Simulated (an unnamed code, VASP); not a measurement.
# One calculation of Sc2Al3As3, two programs

```
CELL_PARAMETERS angstrom
3.76829 0.00000 0.00000
-1.88415 3.26344 0.00000
0.00000 0.00000 13.12878
ATOMIC_POSITIONS crystal
Sc 0.33333 0.66667 0.12034
Sc 0.66667 0.33333 0.87966
Al 0.66667 0.33333 0.64142
Al 0.00000 0.00000 0.50000
Al 0.33333 0.66667 0.35858
As 0.66667 0.33333 0.25340
As 0.33333 0.66667 0.74660
As 0.00000 0.00000 0.00000
```

Alike in both runs: functional PBE; k mesh 12 × 12 × 4; occupations gaussian, width 0.1 eV; no spin polarisation.

The unnamed code relaxed the structure, and its values are those at the end. VASP's run is a single point on that final structure, the one shown.

|  | VASP | unnamed code |
| --- | --- | --- |
| version | VASP 6.6.1 | unnamed code |
| potentials or method | VASP PAW PBE potentials, release 64 (Sc_sv, Al, As) | scalar-relativistic, plane waves, PAW |
| plane-wave cutoff (eV) | 520 | 420 |
| valence electrons in the cell | 46 | 76 |

|  | VASP | unnamed code | unnamed code less VASP |
| --- | --- | --- | --- |
| gap on the k mesh at the Fermi level (eV) | none | none | - |
| pressure (GPa) | 0.1 | 0.0 | -0.18 |
| rms of the force components (eV/Å) | 0.006 | 0.002 | -0.0035 |

A gap of «none» marks a metal or a gap that the smearing closes. With one functional, cell and mesh, what is left measures potentials, basis and numerics. VASP's potentials hold 46 valence electrons a cell and the unnamed code's 76, so a difference there can come from the potentials and not from the codes.

Run times:

|  | unnamed code | VASP |
| --- | --- | --- |
| wall time | 141 s | not given |
| run on | 1 thread | 1 core |
| processor | Arm Neoverse V1 | virtual AMD Turin |
| launch command | `dft run input.yaml --threads 1 --pin off --max-ram 2560MiB --backend cpu --events-out ev --progress --plain --runs-dir out` | `mpirun -np 1 vasp_std > vasp.out` |

Each time is that of a single run on a shared host, so it is rough. The unnamed code's time covers its whole relaxation, of 4 steps. The unnamed code was a development build. These times show the scale of the cost.
